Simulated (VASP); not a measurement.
Tb3YPb:

```
Tb Y Pb
1.0
     4.93834    0.00000    0.00000
    -2.46917    4.27673    0.00000
     0.00000    0.00000    7.79272
Tb Y Pb
3 1 1
Cartesian
  0.0000 0.0000 0.0350
  0.0000 2.8512 2.8438
  2.4692 1.4256 4.8771
  0.0000 2.8512 6.0756
  2.4692 1.4256 1.7539
```

The cell was generated, and may not be a known phase.

- Program: VASP 6.6.1
- Task: relaxation of cell and atoms
- Functional: PBE
- Potentials or basis: VASP PAW PBE potentials, release 64 (Tb_3, Y_sv, Pb_d), 4f in core
- Cutoff: 500 eV
- k mesh: 4 × 4 × 2
- Occupations: gaussian, width 0.2 eV
- Spin: no spin polarisation

At the start: pressure 2.1 GPa; volume 32.92 Å³/atom.

**Question.** How do energy, volume and symmetry change on relaxing?

**Answer.** Over 33 steps the energy falls by 245.7 meV/atom and the volume is 32.82 Å³/atom (-0.3 %); space group P3m1 (No. 156, to 0.1 Å) before and after.

Step by step:
```csv
step,energy change (eV),largest force (eV/Å),pressure (GPa),volume (Å³)
1,0.0000,1.3139,2.11,164.58
2,-0.1794,0.8694,-0.54,175.12
3,-0.1932,0.7496,-1.31,179.01
4,-0.3227,0.6658,-0.97,176.06
5,-0.5780,0.5177,0.65,167.35
6,-0.1974,1.2390,7.23,150.63
7,-0.6039,0.4742,1.49,164.15
8,-0.7077,0.3633,0.79,166.71
9,-0.8580,0.2311,-0.80,174.09
10,-0.9159,0.2746,-0.17,170.98
11,-0.9370,0.3253,0.41,168.30
12,-0.9603,0.2389,-0.14,170.20
13,-0.9628,0.2282,-0.36,171.04
14,-0.9718,0.2420,0.02,169.07
15,-0.9736,0.2549,0.32,167.61
16,-0.9813,0.2595,0.24,167.71
17,-1.0004,0.3186,0.02,168.01
18,-1.0263,0.5386,-0.40,168.60
19,-1.0095,0.7215,-0.88,169.72
20,-1.0347,0.6234,-0.58,168.91
21,-1.0402,0.6208,-0.58,168.73
22,-1.0560,0.6069,-0.53,168.18
23,-1.0815,0.5565,-0.39,167.09
24,-1.0839,0.7246,0.09,164.90
25,-1.0926,0.6001,-0.19,166.01
26,-1.1113,0.5740,-0.11,165.61
27,-1.1576,0.4950,0.13,164.39
28,-1.1958,0.3125,0.72,161.94
29,-1.2099,0.2330,0.06,164.55
30,-1.2115,0.2472,-0.24,165.81
31,-1.2184,0.2001,-0.16,165.41
32,-1.2283,0.0851,0.05,164.21
33,-1.2284,0.0777,0.07,164.08
```

Final structure:
```
Tb Y Pb
1.0
     5.32970    0.00000    0.00000
    -2.66485    4.61566    0.00000
     0.00000    0.00000    6.66987
Tb Y Pb
3 1 1
Cartesian
  0.0000 0.0000 6.2108
  0.0000 3.0771 2.4868
  2.6649 1.5386 4.3496
  0.0000 3.0771 5.9576
  2.6649 1.5386 1.0048
```

Caveat: the k points lie up to 0.47 Å⁻¹ apart in the final cell, too coarse for converged energies and pressures of a metal; the relaxation stopped at a loose force limit of 0.08 eV/Å, so its end isn't a converged minimum.

Cost: the PBE cell relaxation behind this (5 atoms in its input) needed 27 min on one MPI rank of Intel Xeon 6975P-C (Granite Rapids). Command: `mpirun -np 1 vasp_std > vasp.out`. The host was shared with other jobs.
